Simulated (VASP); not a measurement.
# B (P6/mmm) in VASP: single point with r2SCAN

Aim: the single point of B with r2SCAN.

All numbers are computed with VASP 6.6.1; they aren't measurements. Logs are shortened: lines on timing, memory, paths and dates and some standing lists are left out, and cuts for length are marked.

## Step 1: The cell of the first run

The structure is hexagonal, space group P6/mmm (No. 191). Conventional cell: a = 1.651 Å, b = 1.651 Å, c = 3.744 Å, α = 90.00°, β = 90.00°, γ = 120.00°. Within 2.2 Å of B (site symmetry 6/mmm) lie 6 B at 1.65 Å.

This isn't the form of B at room conditions, which is rhombohedral.

## Step 2: Single point, r2SCAN (strain -0.030 along x and y, +0.030 along z)

POSCAR reads:

```
B
1.0
    1.6513605685      0.0000000000      0.0000000000
   -0.8256802843      1.4301202032      0.0000000000
    0.0000000000      0.0000000000      3.7444855355
B
1
Direct
    0.0000000000      0.0000000000      0.0000000000
```

INCAR.step1 reads:

```
ALGO = Normal
EDIFF = 1E-5
ENCUT = 550
GGA = PE
GGA_COMPAT = F
ISMEAR = 0
LASPH = T
LCHARG = F
LREAL = F
LWAVE = T
NBANDS = 8
NELM = 120
PREC = Accurate
SIGMA = 0.15
```

INCAR.step2 reads:

```
ALGO = Normal
EDIFF = 1E-6
ENCUT = 550
GGA_COMPAT = F
ISIF = 2
ISMEAR = 0
ISTART = 1
LASPH = T
LCHARG = F
LMIXTAU = T
LREAL = F
LWAVE = F
METAGGA = R2SCAN
NBANDS = 8
NELM = 120
PREC = Accurate
SIGMA = 0.15
```

KPOINTS reads:

```
k-points
0
Gamma
  30 30 14
```

Potentials or basis: VASP PAW PBE potentials, release 64 (B).

Started as:

```
$ cat potpaw_PBE.64/B/POTCAR > POTCAR
$ cp INCAR.step1 INCAR
$ mpirun -np 1 vasp_std > vasp.out
$ cp INCAR.step2 INCAR
$ mpirun -np 1 vasp_std > vasp.out
```

OUTCAR:

```text
EDIFF = 1E-6
   ENCUT = 550
   ISIF = 2
   ISMEAR = 0
   ISTART = 1
   LASPH = T
   LREAL = F
   METAGGA = R2SCAN
   NELM = 120
   PREC = Accurate

 ion  position               nearest neighbor table
   1  0.000  0.000  0.000-

  LATTYP: Found a hexagonal cell.
 ALAT       =     1.6513605685
 C/A-ratio  =     2.2675154094

  Lattice vectors:

 A1 = (   1.6513605685,   0.0000000000,   0.0000000000)
 A2 = (  -0.8256802843,   1.4301202032,   0.0000000000)
 A3 = (   0.0000000000,   0.0000000000,   3.7444855355)

Analysis of symmetry for initial positions (statically):
=====================================================================
 Subroutine PRICEL returns:
 Original cell was already a primitive cell.

 Routine SETGRP: Setting up the symmetry group for a
 hexagonal supercell.

 Subroutine GETGRP returns: Found 24 space group operations
 (whereof 24 operations were pure point group operations)
 out of a pool of 24 trial point group operations.

The static configuration has the point symmetry D_6h.

Analysis of symmetry for dynamics (positions and initial velocities):
=====================================================================
 Subroutine PRICEL returns:
 Original cell was already a primitive cell.

 Routine SETGRP: Setting up the symmetry group for a
 hexagonal supercell.

 Subroutine GETGRP returns: Found 24 space group operations
 (whereof 24 operations were pure point group operations)
 out of a pool of 24 trial point group operations.

The dynamic configuration has the point symmetry D_6h.

 Subroutine INISYM returns: Found 24 space group operations
 (whereof 24 operations are pure point group operations),
 and found     1 'primitive' translations

----------------------------------------------------------------------------------------

                                     Primitive cell

  volume of cell :       8.8431

  direct lattice vectors                    reciprocal lattice vectors
     1.651360568  0.000000000  0.000000000     0.605561268  0.349620961  0.000000000
    -0.825680284  1.430120203  0.000000000     0.000000000  0.699241922  0.000000000
     0.000000000  0.000000000  3.744485535     0.000000000  0.000000000  0.267059384

  length of vectors
     1.651360568  1.651360569  3.744485535     0.699241922  0.699241922  0.267059384

  position of ions in fractional coordinates (direct lattice)
     0.000000000  0.000000000  0.000000000

  ion indices of the primitive-cell ions
   primitive index   ion index
                 1           1

----------------------------------------------------------------------------------------

 KPOINTS: k-points

Automatic generation of k-mesh.
 Grid dimensions read from file:
 generate k-points for:   30   30   14

 Generating k-lattice:

  Cartesian coordinates                     Fractional coordinates (reciprocal lattice)
     0.020185376  0.011654032  0.000000000     0.033333333  0.000000000  0.000000000
     0.000000000  0.023308064  0.000000000     0.000000000  0.033333333  0.000000000
     0.000000000  0.000000000  0.019075670     0.000000000  0.000000000  0.071428571

  Length of vectors
     0.023308064  0.023308064  0.019075670

  Shift w.r.t. Gamma in fractional coordinates (k-lattice)
     0.000000000  0.000000000  0.000000000

 Subroutine IBZKPT returns following result:
 ===========================================

 Found    728 irreducible k-points:

 Following reciprocal coordinates:
            Coordinates               Weight
  0.000000  0.000000  0.000000      1.000000
  0.033333  0.000000  0.000000      6.000000
  0.066667 -0.000000  0.000000      6.000000
  0.100000 -0.000000  0.000000      6.000000
  0.133333  0.000000  0.000000      6.000000
  0.166667  0.000000  0.000000      6.000000
[... 16 lines left out ...]
  0.233333  0.033333  0.000000     12.000000
  0.266667  0.033333  0.000000     12.000000
 [... further k-points ...]
   k-points           NKPTS =    728   k-points in BZ     NKDIM =    728   number of bands    NBANDS=      8
   number of dos      NEDOS =    301   number of ions     NIONS =      1
   total plane-waves  NPLWV =   5880
   dimension x,y,z NGX =    14 NGY =   14 NGZ =   30
   dimension x,y,z NGXF=    28 NGYF=   28 NGZF=   60
   ions per type =               1
   NGX,Y,Z   is equivalent  to a cutoff of  14.09, 14.09, 13.32 a.u.
   NGXF,Y,Z  is equivalent  to a cutoff of  28.19, 28.19, 26.64 a.u.
 SYSTEM =  unknown system
   PREC   = accura    normal or accurate (medium, high low for compatibility)
   ISTART =      1    job   : 0-new  1-cont  2-samecut
   ICHARG =      0    charge: 1-file 2-atom 10-const
   ISPIN  =      1    spin polarized calculation?
   LNONCOLLINEAR =      F non collinear calculations
   LSORBIT =      F    spin-orbit coupling
   LASPH  =      T    aspherical Exc in radial PAW
   ENCUT  =  550.0 eV  40.42 Ry    6.36 a.u.   3.16  3.16  7.16*2*pi/ulx,y,z
   NELM   =    120;   NELMIN=  2; NELMDL=  0     # of ELM steps
   EDIFF  = 0.1E-05   stopping-criterion for ELM
   LREAL  =      F    real-space projection
   EDIFFG = 0.1E-04   stopping-criterion for IOM
   NSW    =      0    number of steps for IOM
   IBRION =     -1    ionic relax: 0-MD 1-quasi-New 2-CG
   NFREE  =      0    steps in history (QN), initial steepest desc. (CG)
   ISIF   =      2    stress and relaxation
   ISYM   =      2    0-nonsym 1-usesym 2-fastsym
   POTIM  = 0.5000    time-step for ionic-motion
   TEBEG  =    0.0;   TEEND  =   0.0 temperature during run
   PSTRESS=    0.0 pullay stress
   NELECT =       3.0000    total number of electrons
   NUPDOWN=      -1.0000    fix difference up-down
   EMIN   =  10.00;   EMAX   =-10.00  energy-range for DOS
   EFERMI =   0.00;   METHOD = LEGACY
   ISMEAR =     0;   SIGMA  =   0.15  broadening in eV -4-tet -1-fermi 0-gaus
   EFERMI_NEDOS =   21; number of points for ismear=-14 and -15
   IALGO  =     38    algorithm
   IMIX   =      4    mixing-type and parameters
     AMIX     =   0.40;   BMIX     =  1.00
     AMIX_MAG =   1.60;   BMIX_MAG =  1.00
  volume/ion in A,a.u.               =       8.84        59.68
  Fermi-wavevector in a.u.,A,eV,Ry     =   1.141773  2.157638 17.737170  1.303645
  Thomas-Fermi vector in A             =   2.278472
   LORBIT       =      0    0 simple, 1 ext, 2 COOP (PROOUT), +10 PAW based schemes
   METAGGA = R2SCAN    functional components
   LHFCALC =     F    Hartree Fock is set to
   AEXX    =    0.0000 exact exchange contribution
   IVDW    =     0    specifies the selected vdW correction
   LEPSILON=     F    determine dielectric tensor
   LRPA    =     F    only Hartree local field effects (RPA)
 non-spin polarized calculation
 Gauss-broadening in eV      SIGMA  =   0.15
  energy-cutoff  :      550.00
  volume of cell :        8.84
 maximum number of plane-waves:       278
 NGX is ok and might be reduce to    14

 number of electron       3.0000000 magnetization

 Free energy of the ion-electron system (eV)
  ---------------------------------------------------
  ext. energy  EPLUGINS =         0.00000000
  ---------------------------------------------------
  free energy    TOTEN  =        -6.55158536 eV

  energy without entropy =       -6.55047989  energy(sigma->0) =       -6.55103262

 E-fermi :   5.6693     XC(G=0): -10.7382

 val. band max:        5.6377605210   @ k =   0.2000   0.2000   0.2143
 cond. band min:       5.7155898458   @ k =   0.2333   0.1667   0.2143
 fundamental gap:      0.0778293248
 Fermi energy:         5.6692960168

 k-point     1 :       0.0000    0.0000    0.0000
  band No.  band energies     occupation
      1     -13.4930      2.00000
      2      -2.5318      2.00000
      3       7.6649      0.00000
      4      30.9164      0.00000
      5      34.5956      0.00000
      6      34.5956      0.00000
      7      36.3124      0.00000
      8      56.6953      0.00000

 k-point     2 :       0.0333    0.0000    0.0000
  band No.  band energies     occupation
      1     -13.4359      2.00000
      2      -2.4485      2.00000
      3       7.7359      0.00000
      4      30.9877      0.00000
      5      34.0308      0.00000
      6      34.3892      0.00000
      7      36.7255      0.00000
      8      54.9868      0.00000

 k-point     3 :       0.0667   -0.0000    0.0000
  band No.  band energies     occupation
      1     -13.2649      2.00000
      2      -2.1989      2.00000
      3       7.9488      0.00000
      4      31.2001      0.00000
      5      32.8569      0.00000
      6      33.8110      0.00000
      7      37.4191      0.00000
      8      52.5462      0.00000

 k-point     4 :       0.1000   -0.0000    0.0000
  band No.  band energies     occupation
      1     -12.9804      2.00000
      2      -1.7833      2.00000
      3       8.3026      0.00000
      4      31.3387      0.00000
      5      31.5480      0.00000
      6      32.9590      0.00000
      7      38.0688      0.00000
      8      50.5922      0.00000

 k-point     5 :       0.1333    0.0000    0.0000
  band No.  band energies     occupation
      1     -12.5836      2.00000
      2      -1.2023      2.00000
      3       8.7945      0.00000
      4      29.5049      0.00000
      5      31.9435      0.00000
      6      32.0199      0.00000
      7      38.6118      0.00000
      8      49.3269      0.00000

 k-point     6 :       0.1667    0.0000    0.0000
  band No.  band energies     occupation
      1     -12.0762      2.00000
      2      -0.4572      2.00000
      3       9.4193      0.00000
      4      27.4026      0.00000
      5      30.8569      0.00000
      6      32.5924      0.00000
      7      39.0548      0.00000
      8      48.7428      0.00000

 k-point     7 :       0.2000   -0.0000    0.0000
  band No.  band energies     occupation
      1     -11.4611      2.00000
      2       0.4505      2.00000
      3      10.1651      0.00000
      4      25.1277      0.00000
      5      29.7675      0.00000
      6      33.2144      0.00000
      7      39.4482      0.00000
      8      47.9517      0.00000
[... 133 lines left out ...]
 k-point    20 :       0.1333    0.0333    0.0000
  band No.  band energies     occupation
      1     -12.3011      2.00000
      2      -0.7881      2.00000
      3       9.1438      0.00000
      4      28.4872      0.00000
      5      30.9884      0.00000
      6      32.3444      0.00000
      7      39.0738      0.00000
      8      48.8942      0.00000

 k-point    21 :       0.1667    0.0333    0.0000
  band No.  band energies     occupation
      1     -11.7394      2.00000
      2       0.0384      2.00000
      3       9.8316      0.00000
      4      26.2759      0.00000
      5      29.9076      0.00000
      6      32.9476      0.00000
      7      39.5300      0.00000
      8      48.6351      0.00000

 k-point    22 :       0.2000    0.0333    0.0000
  band No.  band energies     occupation
      1     -11.0718      2.00000
      2       1.0263      2.00000
      3      10.6301      0.00000
      4      23.9440      0.00000
      5      28.8688      0.00000
      6      33.5510      0.00000
      7      39.9559      0.00000
      8      46.2903      0.00000

 k-point    23 :       0.2333    0.0333    0.0000
  band No.  band energies     occupation
      1     -10.3034      2.00000
      2       2.1725      2.00000
      3      11.4959      0.00000
      4      21.6415      0.00000
      5      27.8975      0.00000
      6      33.9506      0.00000
      7      40.4088      0.00000
      8      43.2865      0.00000

 k-point    24 :       0.2667    0.0333    0.0000
  band No.  band energies     occupation
      1      -9.4431      2.00000
      2       3.4723      2.00000
      3      12.3048      0.00000
      4      19.5760      0.00000
      5      27.0142      0.00000
      6      33.6440      0.00000
      7      40.9218      0.00000
      8      41.2466      0.00000

 [... further k-points ...]

------------------------ aborting loop because EDIFF is reached ----------------------------------------

  FORCE on cell =-STRESS in cart. coord.  units (eV):
  Direction    XX          YY          ZZ          XY          YZ          ZX
  --------------------------------------------------------------------------------------
  -------------------------------------------------------------------------------------
  Total        1.6845810      1.6845810     -0.0539806     -0.0000000     -0.0000000      0.0000000
  in kB      305.2079730    305.2079730     -9.7800593     -0.0000000     -0.0000000      0.0000000
  external PRESSURE =     200.2119622 kB  Pullay stress =       0.0000000 kB

 VOLUME and BASIS-vectors are now :
 -----------------------------------------------------------------------------
  energy-cutoff  :      550.00
  volume of cell :        8.84
      direct lattice vectors                 reciprocal lattice vectors
     1.651360568  0.000000000  0.000000000     0.605561268  0.349620961  0.000000000
    -0.825680284  1.430120203  0.000000000     0.000000000  0.699241922  0.000000000
     0.000000000  0.000000000  3.744485535     0.000000000  0.000000000  0.267059384

 POSITION                                       TOTAL-FORCE (eV/Angst)
 -----------------------------------------------------------------------------------
      0.00000      0.00000      0.00000        -0.000000      0.000000      0.000000
 -----------------------------------------------------------------------------------
    total drift:                               -0.000000     -0.000000     -0.000000

  FREE ENERGIE OF THE ION-ELECTRON SYSTEM (eV)
  ---------------------------------------------------
  free  energy   TOTEN  =        -6.5515853575 eV

  energy  without entropy=       -6.5504798899  energy(sigma->0) =       -6.55103262
```

It took 3.2 min on 1 thread of Intel Xeon 8481C, shared host; peak memory 0.15 GiB.

What came out:

| Quantity | Value |
| --- | --- |
| Free energy | -6.5516 eV |
| Pressure | 20.0 GPa |
| Band gap on the k mesh | zero (an odd number of electrons rules out a gap without spin polarisation) |

Stress tensor (GPa, compression positive):
```
30.52  0.00  0.00
 0.00 30.52  0.00
 0.00  0.00 -0.98
```

Caveat: the cell differs from its parent crystal (strain -0.030 along x and y, +0.030 along z); the stress differs along the axes, from -1 to 31 GPa; the PAW data sets were made with another functional, which shifts forces and pressure a little; an odd number of electrons without spin polarisation forces a metal; a magnetic or distorted state may lie lower.

The gap in the log of VASP goes by the Fermi energy; the results here count the filled bands.